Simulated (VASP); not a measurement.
# ZnSnN2 (R-3m) in VASP: a series of runs, part 2 of 2

VASP 6.6.1.

**3. Single point, r2SCAN (epitaxial xy strain +1.5%)**

POSCAR

```
ZnSnN2
1.0
    1.6074424790      0.9280573479      5.1142752031
   -1.6074424790      0.9280573479      5.1142752031
    0.0000000000     -1.8561146959      5.1142752031
Zn Sn N
1 1 2
Direct
    1.0000000000      0.0000000000      0.0000000000
    0.5000000000      0.5000000000      0.5000000000
    0.2462628053      0.2462628053      0.2462628053
    0.7537371947      0.7537371947      0.7537371947
```

INCAR.step1

```
PREC = Accurate
ENCUT = 520
ISMEAR = 0
SIGMA = 0.01
LREAL = False
LASPH = True
NELM = 100
NBANDS = 26
GGA = PE
ALGO = Normal
EDIFF = 1E-4
LWAVE = True
LCHARG = False
```

INCAR.step2

```
PREC = Accurate
ENCUT = 520
EDIFF = 1E-6
ISMEAR = 0
SIGMA = 0.01
LREAL = False
LASPH = True
NELM = 100
ALGO = Normal
ISIF = 2
LWAVE = False
LCHARG = False
METAGGA = R2SCAN
LMIXTAU = True
NBANDS = 26
ISTART = 1
```

KPOINTS

```
regular mesh
0
Gamma
  10 10 10
```

Potentials or basis: VASP PAW PBE potentials, release 64 (Zn, Sn_d, N).

The run is started by

```sh
$ cat potpaw_PBE.64/Zn/POTCAR potpaw_PBE.64/Sn_d/POTCAR potpaw_PBE.64/N/POTCAR > POTCAR
$ cp INCAR.step1 INCAR
$ mpirun -np 1 vasp_std > vasp.out
$ cp INCAR.step2 INCAR
$ mpirun -np 1 vasp_std > vasp.out
```

OUTCAR:

```text
PREC = Accurate
   ENCUT = 520
   EDIFF = 1E-6
   ISMEAR = 0
   LREAL = False
   LASPH = True
   NELM = 100
   ISIF = 2
   METAGGA = R2SCAN
   ISTART = 1

 ion  position               nearest neighbor table
   1  0.000  0.000  0.000-   4 2.29   3 2.29   4 2.29   4 2.29   3 2.29   3 2.29   2 3.16   2 3.16
                             2 3.16   2 3.16   2 3.16   2 3.16
   2  0.500  0.500  0.500-   3 2.22   4 2.22   3 2.22   3 2.22   4 2.22   4 2.22   1 3.16   1 3.16
                             1 3.16   1 3.16   1 3.16   1 3.16
   3  0.246  0.246  0.246-   2 2.22   2 2.22   2 2.22   1 2.29   1 2.29   1 2.29
   4  0.754  0.754  0.754-   2 2.22   2 2.22   2 2.22   1 2.29   1 2.29   1 2.29

  LATTYP: Found a trigonal (rhomboedric) cell.
 ALAT       =     5.4406775881
 COS(alpha) =     0.8254198363

  Lattice vectors:

 A1 = (   1.6074424790,   0.9280573479,   5.1142752031)
 A2 = (  -1.6074424790,   0.9280573479,   5.1142752031)
 A3 = (   0.0000000000,  -1.8561146959,   5.1142752031)

Analysis of symmetry for initial positions (statically):
=====================================================================
 Subroutine PRICEL returns:
 Original cell was already a primitive cell.

[... 174 lines left out ...]

 val. band max:        7.1615357306   @ k =  -0.2000   0.2000   0.0000
 cond. band min:       8.1118981404   @ k =   0.0000   0.0000   0.0000
 fundamental gap:      0.9503624097
 Fermi energy:         7.2066558648

 k-point     1 :       0.0000    0.0000    0.0000
  band No.  band energies     occupation
      1     -14.5251      2.00000
      2     -14.5251      2.00000
      3     -14.5180      2.00000
      4     -14.3573      2.00000
      5     -14.3573      2.00000
      6     -10.0608      2.00000
[... 685 lines left out ...]
     25      17.8014      0.00000
     26      19.4581      0.00000

 [... further k-points ...]

------------------------ aborting loop because EDIFF is reached ----------------------------------------

  FORCE on cell =-STRESS in cart. coord.  units (eV):
  Direction    XX          YY          ZZ          XY          YZ          ZX
  --------------------------------------------------------------------------------------
  -------------------------------------------------------------------------------------
  Total       -1.6914178     -1.6914178      0.2267565     -0.0000000     -0.0000000      0.0000000
  in kB      -59.1992065    -59.1992065      7.9364225     -0.0000000     -0.0000000      0.0000000
  external PRESSURE =     -36.8206635 kB  Pullay stress =       0.0000000 kB

 VOLUME and BASIS-vectors are now :
 -----------------------------------------------------------------------------
  energy-cutoff  :      520.00
  volume of cell :       45.78
      direct lattice vectors                 reciprocal lattice vectors
     1.607442479  0.928057348  5.114275203     0.311053121  0.179586603  0.065177043
    -1.607442479  0.928057348  5.114275203    -0.311053121  0.179586603  0.065177043
     0.000000000 -1.856114696  5.114275203     0.000000000 -0.359173206  0.065177043

 POSITION                                       TOTAL-FORCE (eV/Angst)
 -----------------------------------------------------------------------------------
      0.00000      0.00000      0.00000         0.000000     -0.000000      0.000000
      0.00000     -0.00000      7.67141         0.000000      0.000000     -0.000000
      0.00000     -0.00000      3.77837         0.000000     -0.000000      0.015491
      0.00000     -0.00000     11.56446         0.000000      0.000000     -0.015491
 -----------------------------------------------------------------------------------
    total drift:                               -0.000000     -0.000000      0.000000

  FREE ENERGIE OF THE ION-ELECTRON SYSTEM (eV)
  ---------------------------------------------------
  free  energy   TOTEN  =       -51.3329248398 eV

  energy  without entropy=      -51.3329248398  energy(sigma->0) =      -51.33292484
```

OUTCAR.step1:

```text
PREC = Accurate
   ENCUT = 520
   ISMEAR = 0
   LREAL = False
   LASPH = True
[... 926 lines left out ...]
      0.00000      0.00000      0.00000         0.000000      0.000000      0.000000
      0.00000     -0.00000      7.67141        -0.000000      0.000000      0.000000
      0.00000     -0.00000      3.77837         0.000000     -0.000000      0.171399
      0.00000     -0.00000     11.56446         0.000000      0.000000     -0.171399
 -----------------------------------------------------------------------------------
    total drift:                               -0.000000     -0.000000      0.000000

  FREE ENERGIE OF THE ION-ELECTRON SYSTEM (eV)
  ---------------------------------------------------
  free  energy   TOTEN  =       -20.3246513072 eV

  energy  without entropy=      -20.3246513072  energy(sigma->0) =      -20.32465131
```

OSZICAR.step1:

```text
N       E                     dE             d eps       ncg     rms          rms(c)
DAV:   1     0.306972068779E+03    0.30697E+03   -0.18240E+04  6256   0.225E+03
DAV:   2     0.141706380903E+02   -0.29280E+03   -0.27883E+03  6272   0.470E+02
DAV:   3    -0.227473165807E+02   -0.36918E+02   -0.36234E+02  6826   0.152E+02
DAV:   4    -0.240304268643E+02   -0.12831E+01   -0.12756E+01  7096   0.298E+01
DAV:   5    -0.240502477610E+02   -0.19821E-01   -0.19815E-01  7066   0.392E+00    0.117E+01
DAV:   6    -0.202013723488E+02    0.38489E+01   -0.77313E+00  9856   0.699E+01    0.621E+00
DAV:   7    -0.203678825366E+02   -0.16651E+00   -0.25826E+00  6222   0.128E+01    0.359E+00
DAV:   8    -0.203405827097E+02    0.27300E-01   -0.21550E-01  7948   0.401E+00    0.113E+00
DAV:   9    -0.203246691181E+02    0.15914E-01   -0.35376E-02  8780   0.215E+00    0.280E-01
DAV:  10    -0.203245549866E+02    0.11413E-03   -0.70065E-03  6980   0.610E-01    0.146E-01
DAV:  11    -0.203246696207E+02   -0.11463E-03   -0.53176E-04  6544   0.204E-01    0.277E-02
DAV:  12    -0.203246513072E+02    0.18313E-04   -0.79517E-05  3280   0.116E-01
   1 F= -.20324651E+02 E0= -.20324651E+02  d E =-.930222E-29
```

Wall time 18 min (1 thread of Intel Xeon Platinum 8259CL at 2.50GHz (Skylake/Cascade Lake), shared host); peak memory 0.35 GiB.

Results:

```
Free energy            : -51.3329 eV
Pressure               : -3.7 GPa
Largest force          : 0.015 eV/Å
Band gap on the k mesh : 0.95 eV (least direct gap 1.17 eV)
```

Forces on the atoms (eV/Å):
```
Zn   0.000  0.000  0.000
Sn   0.000  0.000  0.000
N    0.000  0.000  0.015
N    0.000  0.000 -0.015
```

Stress tensor (GPa, compression positive):
```
-5.92  0.00  0.00
 0.00 -5.92  0.00
 0.00  0.00  0.79
```

Levels at points of the mesh, in eV from the valence-band top:
```
           k point  band 14  band 15  band 16  band 17  band 18  band 19  band 20  band 21  band 22  band 23
(0.00, 0.00, 0.00)    -1.09    -1.09    -0.69    -0.31    -0.31     0.95     3.76     8.58     8.58     8.73
(0.50, 0.00, 0.00)    -4.71    -2.62    -2.59    -2.26    -1.41     3.44     4.58     7.72     8.54     9.84
(0.50, 0.50, 0.00)    -5.43    -3.29    -2.74    -0.17    -0.05     1.12     4.22     8.10     8.93     9.24
(0.50, 0.50, 0.50)    -3.81    -0.75    -0.75    -0.70    -0.70     3.41     4.11     8.46     9.79     9.79
```

Caveat: the cell differs from its parent crystal (epitaxial xy strain +1.5%); the stress differs along the axes, from -6 to 1 GPa; the PAW data sets were made with another functional, which shifts forces and pressure a little; spin-orbit coupling is left out, which moves the levels of the heavy elements. A k mesh can miss the band edges.

**4. Single point, r2SCAN (strain +2.0%)**

POSCAR

```
ZnSnN2
1.0
    1.6153609148      0.9326290590      5.2528138216
   -1.6153609148      0.9326290590      5.2528138216
    0.0000000000     -1.8652581180      5.2528138216
Zn Sn N
1 1 2
Direct
    1.0000000000      0.0000000000      0.0000000000
    0.5000000000      0.5000000000      0.5000000000
    0.2452614089      0.2452614089      0.2452614089
    0.7547385911      0.7547385911      0.7547385911
```

INCAR.step1

```
SYSTEM = ZnSnN2
PREC     = Accurate       ! precision mode
ENCUT    = 520            ! plane-wave cutoff, eV
ISMEAR   = 0              ! smearing method
SIGMA    = 0.01           ! smearing width, eV
LREAL    = .False.        ! projectors in reciprocal space
LASPH    = .True.         ! aspherical terms in the spheres
NELM     = 60             ! most SCF steps
NBANDS   = 26             ! bands
GGA      = PE             ! functional
ALGO     = Normal         ! electronic algorithm
EDIFF    = 1E-4           ! SCF threshold, eV
LWAVE    = .True.         ! write WAVECAR
LCHARG   = .False.        ! write CHGCAR
```

INCAR.step2

```
SYSTEM = ZnSnN2
PREC     = Accurate       ! precision mode
ENCUT    = 520            ! plane-wave cutoff, eV
EDIFF    = 1E-7           ! SCF threshold, eV
ISMEAR   = 0              ! smearing method
SIGMA    = 0.01           ! smearing width, eV
LREAL    = .False.        ! projectors in reciprocal space
LASPH    = .True.         ! aspherical terms in the spheres
NELM     = 60             ! most SCF steps
ALGO     = Normal         ! electronic algorithm
ISIF     = 2              ! what is computed and relaxed
LWAVE    = .False.        ! write WAVECAR
LCHARG   = .False.        ! write CHGCAR
METAGGA  = R2SCAN         ! meta-GGA
LMIXTAU  = .True.       
NBANDS   = 26             ! bands
ISTART   = 1
```

KPOINTS

```
regular mesh
0
Gamma
  10 10 10
  0 0 0
```

Potentials or basis: VASP PAW PBE potentials, release 64 (Zn, Sn_d, N).

The run is started by

```sh
$ cat potpaw_PBE.64/Zn/POTCAR potpaw_PBE.64/Sn_d/POTCAR potpaw_PBE.64/N/POTCAR > POTCAR
$ cp INCAR.step1 INCAR
$ mpirun -np 1 vasp_std > vasp.out
$ cp INCAR.step2 INCAR
$ mpirun -np 1 vasp_std > vasp.out
```

OUTCAR:

```text
SYSTEM = ZnSnN2
   PREC = Accurate
   ENCUT = 520
   EDIFF = 1E-7
   ISMEAR = 0
   LREAL = .False.
   LASPH = .True.
   NELM = 60
   ISIF = 2
   METAGGA = R2SCAN
   ISTART = 1

 ion  position               nearest neighbor table
   1  0.000  0.000  0.000-   4 2.32   4 2.32   3 2.32   3 2.32   4 2.32   3 2.32   2 3.22   2 3.22
                             2 3.22   2 3.22   2 3.22   2 3.22
   2  0.500  0.500  0.500-   3 2.24   3 2.24   4 2.24   4 2.24   3 2.24   4 2.24   1 3.22   1 3.22
                             1 3.22   1 3.22   1 3.22   1 3.22
   3  0.245  0.245  0.245-   2 2.24   2 2.24   2 2.24   1 2.32   1 2.32   1 2.32
   4  0.755  0.755  0.755-   2 2.24   2 2.24   2 2.24   1 2.32   1 2.32   1 2.32

  LATTYP: Found a trigonal (rhomboedric) cell.
 ALAT       =     5.5741583124
 COS(alpha) =     0.8320381929

  Lattice vectors:

 A1 = (   1.6153609148,   0.9326290590,   5.2528138216)
 A2 = (  -1.6153609148,   0.9326290590,   5.2528138216)
 A3 = (   0.0000000000,  -1.8652581180,   5.2528138216)

Analysis of symmetry for initial positions (statically):
[... 177 lines left out ...]

 E-fermi :   6.7331     XC(G=0): -12.8420

 val. band max:        6.6667951856   @ k =  -0.2000   0.2000   0.0000
 cond. band min:       7.3985732990   @ k =   0.0000   0.0000   0.0000
 fundamental gap:      0.7317781134
 Fermi energy:         6.7330868621

 k-point     1 :       0.0000    0.0000    0.0000
  band No.  band energies     occupation
      1     -14.9349      2.00000
      2     -14.9349      2.00000
      3     -14.9181      2.00000
      4     -14.7695      2.00000
      5     -14.7695      2.00000
      6     -10.2168      2.00000
[... 685 lines left out ...]
     25      16.9478      0.00000
     26      18.6505      0.00000

 [... further k-points ...]

------------------------ aborting loop because EDIFF is reached ----------------------------------------

  FORCE on cell =-STRESS in cart. coord.  units (eV):
  Direction    XX          YY          ZZ          XY          YZ          ZX
  --------------------------------------------------------------------------------------
  -------------------------------------------------------------------------------------
  Total       -2.8630315     -2.8630315     -2.4151313      0.0000000      0.0000000      0.0000000
  in kB      -96.6084100    -96.6084100    -81.4947371      0.0000000      0.0000000      0.0000000
  external PRESSURE =     -91.5705190 kB  Pullay stress =       0.0000000 kB

 VOLUME and BASIS-vectors are now :
 -----------------------------------------------------------------------------
  energy-cutoff  :      520.00
  volume of cell :       47.48
      direct lattice vectors                 reciprocal lattice vectors
     1.615360915  0.932629059  5.252813822     0.309528351  0.178706277  0.063458052
    -1.615360915  0.932629059  5.252813822    -0.309528351  0.178706277  0.063458052
     0.000000000 -1.865258118  5.252813822     0.000000000 -0.357412553  0.063458052

 POSITION                                       TOTAL-FORCE (eV/Angst)
 -----------------------------------------------------------------------------------
      0.00000      0.00000      0.00000         0.000000     -0.000000     -0.000000
      0.00000      0.00000      7.87922        -0.000000      0.000000     -0.000000
      0.00000      0.00000      3.86494         0.000000      0.000000      0.018887
      0.00000      0.00000     11.89350         0.000000     -0.000000     -0.018887
 -----------------------------------------------------------------------------------
    total drift:                               -0.000000      0.000000      0.000000

  FREE ENERGIE OF THE ION-ELECTRON SYSTEM (eV)
  ---------------------------------------------------
  free  energy   TOTEN  =       -51.2802820449 eV

  energy  without entropy=      -51.2802820449  energy(sigma->0) =      -51.28028204
```

Run time: 27 min. Hardware: 1 thread of Intel Xeon Platinum 8259CL at 2.50GHz (Skylake/Cascade Lake), shared host; peak memory 0.37 GiB.

Results:

```yaml
Free_energy: -51.2803 eV
Pressure: -9.2 GPa
Largest_force: 0.019 eV/Å
Band_gap_on_the_k_mesh: 0.73 eV (least direct gap 0.95 eV)
```

Forces in eV/Å, atoms in the order of the input:
```
Zn   0.000  0.000  0.000
Sn   0.000  0.000  0.000
N    0.000  0.000  0.019
N    0.000  0.000 -0.019
```

Stress tensor (GPa, compression positive):
```
-9.66  0.00  0.00
 0.00 -9.66  0.00
 0.00  0.00 -8.15
```

Caveat: the cell differs from its parent crystal (strain +2.0%); the cell stands under tension; semilocal functionals underestimate gaps, and a narrow one can read as zero; the PAW data sets were made with another functional, which shifts forces and pressure a little; spin-orbit coupling is left out, which moves the levels of the heavy elements.

**5. The runs side by side**

```csv
cell,gap on the mesh (eV),pressure (GPa),largest force (eV/Å)
"a = 5.465 Å, angles 33.7°, 4 atoms, atomic positions A",1.22,0.9,0.01
"a = 5.441 Å, angles 34.4°, 4 atoms, atomic positions B",0.95,-3.7,0.02
"a = 5.574 Å, angles 33.7°, 4 atoms, atomic positions C",0.73,-9.2,0.02
```

Alike in all rows: task single point; level r2SCAN; potentials or basis VASP PAW PBE potentials, release 64 (Zn, Sn_d, N); no spin polarisation; k mesh 10 × 10 × 10; cutoff (eV) 520; smearing gaussian 0.01 eV.

Caveats: the PAW data sets were made with another functional, which shifts forces and pressure a little; spin-orbit coupling is left out, which moves the levels of the heavy elements; the stress differs along the axes, from -6 to 1 GPa (at least some runs); the cell stands under tension (at least some runs); semilocal functionals underestimate gaps, and a narrow one can read as zero (at least some runs).

Absolute energies hang on the potentials; compare differences alone.
